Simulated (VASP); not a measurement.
# Dy2Be3O (P-62m) in VASP: further runs

Dy2Be3O is run at these levels: PBE; tasks: single point, relaxation of cell and atoms.

Everything below comes from runs of VASP 6.6.1. Logs are shortened: lines on timing, memory, paths and dates and some standing lists are left out, and cuts for length are marked.

### Step 1. The cell of the first run

It takes space group P-62m (No. 189, hexagonal). The conventional cell has a = 5.000 Å, b = 5.000 Å, c = 4.271 Å, α = 90.00°, β = 90.00°, γ = 120.00°. Dy (site symmetry -6) has 6 Be at 2.58 Å and 3 Dy at 2.89 Å and 3 O at 2.89 Å within 3.4 Å. Be (site symmetry m2m) has 4 Be at 2.50 Å and 4 Dy at 2.58 Å and 4 O at 3.23 to 3.34 Å within 3.4 Å. Within 3.8 Å of O (site symmetry -62m) lie 6 Dy at 2.89 Å and 12 Be at 3.23 to 3.34 Å.

The cell was generated, and may not be a known phase.

### Step 2. Single point, PBE

Contents of INCAR:

```
PREC = Accurate
ENCUT = 600
EDIFF = 1E-6
ISMEAR = 0
SIGMA = 0.1
LREAL = F
LASPH = T
NELM = 200
ALGO = Normal
ISIF = 2
LWAVE = F
LCHARG = T
GGA = PE
LELF = T
LVHAR = T
NBANDS = 24
GGA_COMPAT = F
LMAXMIX = 6
```

Contents of KPOINTS:

```
regular mesh
0
Gamma
  6 6 4
```

Contents of POSCAR:

```
Dy2Be3O
1.0
    4.9995821200      0.0000000000      0.0000000000
   -2.4997910600      4.3297651200      0.0000000000
    0.0000000000      0.0000000000      4.2710308800
Dy Be O
2 3 1
Direct
    0.3333333300      0.6666666700      0.0000000000
    0.6666666700      0.3333333300      0.0000000000
    0.4852798400      0.0000000000      0.5000000000
    0.0000000000      0.4852798400      0.5000000000
    0.5147201600      0.5147201600      0.5000000000
    0.0000000000      0.0000000000      0.0000000000
```

Potentials or basis: VASP PAW PBE potentials, release 64 (Dy_3, Be, O), 4f in core.

Run with:

```sh
$ cat potpaw_PBE.64/Dy_3/POTCAR potpaw_PBE.64/Be/POTCAR potpaw_PBE.64/O/POTCAR > POTCAR
$ mpirun -np 1 vasp_std > vasp.out
```

OUTCAR:

```text
PREC = Accurate
   ENCUT = 600
   EDIFF = 1E-6
   ISMEAR = 0
   LREAL = F
   LASPH = T
   NELM = 200
   ISIF = 2
   GGA = PE

 ion  position               nearest neighbor table
   1  0.333  0.667  0.000-   3 2.58   3 2.58   4 2.58   4 2.58   5 2.58   5 2.58   2 2.89   6 2.89
                             2 2.89   6 2.89   6 2.89   2 2.89
   2  0.667  0.333  0.000-   4 2.58   4 2.58   3 2.58   3 2.58   5 2.58   5 2.58   1 2.89   6 2.89
                             1 2.89   6 2.89   6 2.89   1 2.89
   3  0.485  0.000  0.500-   1 2.58   1 2.58   2 2.58   2 2.58
   4  0.000  0.485  0.500-   2 2.58   2 2.58   1 2.58   1 2.58
   5  0.515  0.515  0.500-   2 2.58   2 2.58   1 2.58   1 2.58
   6  0.000  0.000  0.000-   1 2.89   2 2.89   1 2.89   2 2.89   2 2.89   1 2.89

  LATTYP: Found a hexagonal cell.
 ALAT       =     4.9995821200
 C/A-ratio  =     0.8542775731

  Lattice vectors:

 A1 = (   4.9995821200,   0.0000000000,   0.0000000000)
 A2 = (  -2.4997910600,   4.3297651200,   0.0000000000)
 A3 = (   0.0000000000,   0.0000000000,   4.2710308800)

Analysis of symmetry for initial positions (statically):
=====================================================================
 Subroutine PRICEL returns:
 Original cell was already a primitive cell.

 Routine SETGRP: Setting up the symmetry group for a
 hexagonal supercell.

 Subroutine GETGRP returns: Found 12 space group operations
 (whereof 12 operations were pure point group operations)
 out of a pool of 24 trial point group operations.

The static configuration has the point symmetry D_3h.

Analysis of symmetry for dynamics (positions and initial velocities):
=====================================================================
 Subroutine PRICEL returns:
 Original cell was already a primitive cell.

 Routine SETGRP: Setting up the symmetry group for a
 hexagonal supercell.

 Subroutine GETGRP returns: Found 12 space group operations
 (whereof 12 operations were pure point group operations)
 out of a pool of 24 trial point group operations.

The dynamic configuration has the point symmetry D_3h.

 Subroutine INISYM returns: Found 12 space group operations
 (whereof 12 operations are pure point group operations),
 and found     1 'primitive' translations

----------------------------------------------------------------------------------------

                                     Primitive cell

  volume of cell :      92.4551

  direct lattice vectors                    reciprocal lattice vectors
     4.999582120  0.000000000  0.000000000     0.200016717  0.115479705  0.000000000
    -2.499791060  4.329765120  0.000000000     0.000000000  0.230959411  0.000000000
     0.000000000  0.000000000  4.271030880     0.000000000  0.000000000  0.234135512

  length of vectors
     4.999582120  4.999582116  4.271030880     0.230959410  0.230959411  0.234135512

  position of ions in fractional coordinates (direct lattice)
     0.333333330  0.666666670  0.000000000
     0.666666670  0.333333330  0.000000000
     0.485279840  0.000000000  0.500000000
     0.000000000  0.485279840  0.500000000
     0.514720160  0.514720160  0.500000000
     0.000000000  0.000000000  0.000000000

  ion indices of the primitive-cell ions
   primitive index   ion index
                 1           1
                 2           2
                 3           3
                 4           4
                 5           5
                 6           6

----------------------------------------------------------------------------------------

 KPOINTS: regular mesh

Automatic generation of k-mesh.
 Grid dimensions read from file:
 generate k-points for:    6    6    4

 Generating k-lattice:

  Cartesian coordinates                     Fractional coordinates (reciprocal lattice)
     0.033336119  0.019246618  0.000000000     0.166666667  0.000000000  0.000000000
     0.000000000  0.038493235  0.000000000     0.000000000  0.166666667  0.000000000
     0.000000000  0.000000000  0.058533878     0.000000000  0.000000000  0.250000000

  Length of vectors
     0.038493235  0.038493235  0.058533878

  Shift w.r.t. Gamma in fractional coordinates (k-lattice)
     0.000000000  0.000000000  0.000000000

 Subroutine IBZKPT returns following result:
 ===========================================

 Found     21 irreducible k-points:

 Following reciprocal coordinates:
            Coordinates               Weight
  0.000000  0.000000  0.000000      1.000000
  0.166667  0.000000  0.000000      6.000000
  0.333333 -0.000000  0.000000      6.000000
  0.500000  0.000000  0.000000      3.000000
  0.166667  0.166667  0.000000      6.000000
  0.333333  0.166667  0.000000     12.000000
[... 13 lines left out ...]
  0.333333  0.166667  0.500000     12.000000
  0.333333  0.333333  0.500000      2.000000
   k-points           NKPTS =     21   k-points in BZ     NKDIM =     21   number of bands    NBANDS=     24
   number of dos      NEDOS =    301   number of ions     NIONS =      6
   total plane-waves  NPLWV =  57600
   dimension x,y,z NGX =    40 NGY =   40 NGZ =   36
   dimension x,y,z NGXF=    80 NGYF=   80 NGZF=   72
   ions per type =               2   3   1
   NGX,Y,Z   is equivalent  to a cutoff of  13.30, 13.30, 14.01 a.u.
   NGXF,Y,Z  is equivalent  to a cutoff of  26.60, 26.60, 28.03 a.u.
 SYSTEM =  unknown system
   PREC   = accura    normal or accurate (medium, high low for compatibility)
   ISTART =      0    job   : 0-new  1-cont  2-samecut
   ICHARG =      2    charge: 1-file 2-atom 10-const
   ISPIN  =      1    spin polarized calculation?
   LNONCOLLINEAR =      F non collinear calculations
   LSORBIT =      F    spin-orbit coupling
   LASPH  =      T    aspherical Exc in radial PAW
   ENCUT  =  600.0 eV  44.10 Ry    6.64 a.u.   9.99  9.99  8.53*2*pi/ulx,y,z
   NELM   =    200;   NELMIN=  2; NELMDL= -5     # of ELM steps
   EDIFF  = 0.1E-05   stopping-criterion for ELM
   LREAL  =      F    real-space projection
   EDIFFG = 0.1E-04   stopping-criterion for IOM
   NSW    =      0    number of steps for IOM
   IBRION =     -1    ionic relax: 0-MD 1-quasi-New 2-CG
   NFREE  =      0    steps in history (QN), initial steepest desc. (CG)
   ISIF   =      2    stress and relaxation
   ISYM   =      2    0-nonsym 1-usesym 2-fastsym
   POTIM  = 0.5000    time-step for ionic-motion
   TEBEG  =    0.0;   TEEND  =   0.0 temperature during run
   PSTRESS=    0.0 pullay stress
   NELECT =      30.0000    total number of electrons
   NUPDOWN=      -1.0000    fix difference up-down
   EMIN   =  10.00;   EMAX   =-10.00  energy-range for DOS
   EFERMI =   0.00;   METHOD = LEGACY
   ISMEAR =     0;   SIGMA  =   0.10  broadening in eV -4-tet -1-fermi 0-gaus
   EFERMI_NEDOS =   21; number of points for ismear=-14 and -15
   IALGO  =     38    algorithm
   IMIX   =      4    mixing-type and parameters
     AMIX     =   0.40;   BMIX     =  1.00
     AMIX_MAG =   1.60;   BMIX_MAG =  1.00
  volume/ion in A,a.u.               =      15.41       103.99
  Fermi-wavevector in a.u.,A,eV,Ry     =   1.124963  2.125872 17.218748  1.265542
  Thomas-Fermi vector in A             =   2.261638
   LORBIT       =      0    0 simple, 1 ext, 2 COOP (PROOUT), +10 PAW based schemes
   GGA     = PE    functional components
   LHFCALC =     F    Hartree Fock is set to
   AEXX    =    0.0000 exact exchange contribution
   IVDW    =     0    specifies the selected vdW correction
   LEPSILON=     F    determine dielectric tensor
   LRPA    =     F    only Hartree local field effects (RPA)
 non-spin polarized calculation
 Gauss-broadening in eV      SIGMA  =   0.10
  energy-cutoff  :      600.00
  volume of cell :       92.46
 maximum number of plane-waves:      3120
 NGX is ok and might be reduce to    40
   NGX = 19   NGY = 19   NGZ = 17

 number of electron      30.0000005 magnetization

 Free energy of the ion-electron system (eV)
  ---------------------------------------------------
  ext. energy  EPLUGINS =         0.00000000
  ---------------------------------------------------
  free energy    TOTEN  =       -20.69291386 eV

  energy without entropy =      -20.67102368  energy(sigma->0) =      -20.68196877

 E-fermi :   3.6187     XC(G=0): -10.1857

 val. band max:        3.5970646883   @ k =   0.3333   0.1667   0.0000
 cond. band min:       3.6431564389   @ k =   0.5000   0.0000   0.0000
 fundamental gap:      0.0460917507
 Fermi energy:         3.6187354994

 k-point     1 :       0.0000    0.0000    0.0000
  band No.  band energies     occupation
      1     -20.0938      2.00000
      2     -20.0938      2.00000
      3     -19.3270      2.00000
      4     -18.8397      2.00000
      5     -18.7371      2.00000
      6     -18.7371      2.00000
[... 16 lines left out ...]
     23       7.8902      0.00000
     24       7.8902      0.00000

 k-point     2 :       0.1667    0.0000    0.0000
  band No.  band energies     occupation
      1     -20.1259      2.00000
      2     -20.0346      2.00000
      3     -19.2991      2.00000
      4     -18.8695      2.00000
      5     -18.8134      2.00000
      6     -18.6972      2.00000
[... 16 lines left out ...]
     23       8.1078      0.00000
     24       8.1798      0.00000

 k-point     3 :       0.3333   -0.0000    0.0000
  band No.  band energies     occupation
      1     -20.1852      2.00000
      2     -19.8980      2.00000
      3     -19.2267      2.00000
      4     -18.9791      2.00000
      5     -18.9457      2.00000
      6     -18.6223      2.00000
[... 16 lines left out ...]
     23       8.8508      0.00000
     24       9.4987      0.00000
[... 433 lines left out ...]
 k-point    20 :       0.3333    0.1667    0.5000
  band No.  band energies     occupation
      1     -20.2482      2.00000
      2     -19.7221      2.00000
      3     -19.2585      2.00000
      4     -19.1460      2.00000
      5     -19.0992      2.00000
      6     -18.5525      2.00000
[... 16 lines left out ...]
     23       7.6274      0.00000
     24       9.3772      0.00000

 k-point    21 :       0.3333    0.3333    0.5000
  band No.  band energies     occupation
      1     -20.2922      2.00000
      2     -19.4325      2.00000
      3     -19.4325      2.00000
      4     -19.1793      2.00000
      5     -19.1793      2.00000
      6     -18.5115      2.00000
[... 16 lines left out ...]
     23       7.4192      0.00000
     24       9.8483      0.00000

------------------------ aborting loop because EDIFF is reached ----------------------------------------

  FORCE on cell =-STRESS in cart. coord.  units (eV):
  Direction    XX          YY          ZZ          XY          YZ          ZX
  --------------------------------------------------------------------------------------
  -------------------------------------------------------------------------------------
  Total       -3.3082262     -3.3082262     21.5328927      0.0000000     -0.0000000      0.0000000
  in kB      -57.3290864    -57.3290863    373.1489316      0.0000000     -0.0000000      0.0000000
  external PRESSURE =      86.1635863 kB  Pullay stress =       0.0000000 kB

 VOLUME and BASIS-vectors are now :
 -----------------------------------------------------------------------------
  energy-cutoff  :      600.00
  volume of cell :       92.46
      direct lattice vectors                 reciprocal lattice vectors
     4.999582120  0.000000000  0.000000000     0.200016717  0.115479705  0.000000000
    -2.499791060  4.329765120  0.000000000     0.000000000  0.230959411  0.000000000
     0.000000000  0.000000000  4.271030880     0.000000000  0.000000000  0.234135512

 POSITION                                       TOTAL-FORCE (eV/Angst)
 -----------------------------------------------------------------------------------
     -0.00000      2.88651      0.00000        -0.000000      0.000000     -0.000000
      2.49979      1.44326      0.00000        -0.000000     -0.000000     -0.000000
      2.42620      0.00000      2.13552        -0.093199      0.000000      0.000000
     -1.21310      2.10115      2.13552         0.046599     -0.080713      0.000000
      1.28669      2.22862      2.13552         0.046599      0.080713     -0.000000
      0.00000      0.00000      0.00000        -0.000000     -0.000000     -0.000000
 -----------------------------------------------------------------------------------
    total drift:                                0.000000      0.000000     -0.000000

  FREE ENERGIE OF THE ION-ELECTRON SYSTEM (eV)
  ---------------------------------------------------
  free  energy   TOTEN  =       -20.6929138576 eV

  energy  without entropy=      -20.6710236828  energy(sigma->0) =      -20.68196877
```

Run time: 66 s. Hardware: 1 thread of Intel Xeon Platinum 8559C (Emerald Rapids), shared host; peak memory 0.25 GiB.

What came out:

```yaml
Free_energy: -20.6929 eV
Pressure: 8.6 GPa
Largest_force: 0.093 eV/Å
Band_gap_on_the_k_mesh: zero (bands 15 and 16 overlap by 0.78 eV)
```

Forces in eV/Å, atoms in the order of the input:
```
Dy   0.000  0.000  0.000
Dy   0.000  0.000  0.000
Be  -0.093  0.000  0.000
Be   0.047 -0.081  0.000
Be   0.047  0.081  0.000
O    0.000  0.000  0.000
```

Levels at points of the mesh, in eV from the Fermi level:
| k point | band 11 | band 12 | band 13 | band 14 | band 15 | band 16 | band 17 | band 18 | band 19 | band 20 |
| --- | --- | --- | --- | --- | --- | --- | --- | --- | --- | --- |
| (0.00, 0.00, 0.00) | -3.39 | -1.96 | -0.95 | -0.95 | 0.13 | 0.74 | 0.74 | 1.23 | 1.23 | 2.15 |
| (0.50, 0.00, 0.00) | -2.88 | -2.33 | -1.29 | -1.15 | 0.02 | 0.11 | 0.23 | 0.56 | 1.40 | 1.96 |
| (0.00, 0.00, 0.50) | -2.62 | -1.86 | -1.86 | -1.28 | -1.02 | -0.48 | -0.48 | 1.44 | 1.44 | 1.44 |
| (0.50, 0.00, 0.50) | -2.95 | -2.85 | -1.66 | -0.77 | -0.29 | -0.05 | 0.71 | 1.52 | 2.04 | 2.39 |

Caveat: the k points lie up to 0.37 Å⁻¹ apart, too coarse for converged energies and pressures of a metal; spin-orbit coupling is left out, which moves the levels of the heavy elements; the 4f electrons are frozen in the core, so they carry no moment and show no levels; the run has no spin polarisation. Spin polarisation is off, so any magnetic state and its effect on volume and gap are missing.

(Part 1 of 2 ends here.)

The gap in the log of VASP goes by the Fermi energy; the results here count the filled bands.